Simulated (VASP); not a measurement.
Crystal: Al3BAs4.

```xyz
8
Lattice="3.7575 0.0000 0.0000 0.0000 3.7575 5.3140 0.0000 -3.7575 5.3140" Properties=species:S:1:pos:R:3 pbc="T T T"
Al    1.8788    1.8788    2.6570
Al    0.0000    0.0000    5.3140
Al    1.8788   -1.8788    2.6570
B     0.0000    0.0000    0.0000
As    0.0000    1.8788    6.6425
As    1.8788    0.0000    3.9855
As    0.0000   -1.8788    6.6425
As    1.8788    0.0000    9.2995
```

- Program: VASP 6.6.1
- Task: relaxation of cell and atoms
- Functional: PBE
- Potentials or basis: VASP PAW PBE potentials, release 64 (Al, B, As)
- Cutoff: 600 eV
- k mesh: 4 × 4 × 4
- Occupations: gaussian, width 0.1 eV
- Spin: no spin polarisation

At the start: pressure 14.0 GPa; volume 18.76 Å³/atom.

Where does the relaxation end?

Over 10 steps the energy falls by 200.2 meV/atom and the volume is 21.11 Å³/atom (+12.6 %); space group Amm2 (No. 38, to 0.1 Å) before and after.

Step by step:
| step | energy change (eV) | largest force (eV/Å) | pressure (GPa) | volume (Å³) |
| --- | --- | --- | --- | --- |
| 1 | 0.0000 | 3.4024 | 13.99 | 150.06 |
| 2 | -1.1081 | 0.5757 | -6.33 | 188.52 |
| 3 | -1.3707 | 1.1310 | -1.96 | 175.04 |
| 4 | -1.3707 | 1.1568 | -1.75 | 174.51 |
| 5 | -1.5453 | 0.6505 | -0.67 | 170.96 |
| 6 | -1.5954 | 0.1905 | 0.54 | 167.88 |
| 7 | -1.5956 | 0.1869 | 0.47 | 168.05 |
| 8 | -1.6011 | 0.0837 | -0.21 | 169.38 |
| 9 | -1.6012 | 0.0944 | -0.11 | 169.19 |
| 10 | -1.6019 | 0.0259 | 0.00 | 168.92 |

Final structure:
```yaml
crystal:
  lattice:
    - [3.91241, 0.00000, 0.00000]
    - [0.00000, 3.90280, 5.53125]
    - [0.00000, -3.90280, 5.53125]
  atoms:
    - { symbol: Al, position: [0.50000, 0.49903, 0.99931] }
    - { symbol: Al, position: [0.00000, 0.50058, 0.50058] }
    - { symbol: Al, position: [0.50000, 0.99931, 0.49903] }
    - { symbol: B, position: [0.00000, 0.00331, 0.00331] }
    - { symbol: As, position: [0.00000, 0.88663, 0.34209] }
    - { symbol: As, position: [0.50000, 0.37548, 0.37548] }
    - { symbol: As, position: [0.00000, 0.34209, 0.88663] }
    - { symbol: As, position: [0.50000, 0.89357, 0.89357] }
```

Timing: the PBE cell relaxation behind this (8 atoms in its input) took 7.5 min on one MPI rank of Intel Xeon 8481C. The command was `mpirun -np 1 vasp_std > vasp.out`. The host was shared with other jobs, which can slow a run.
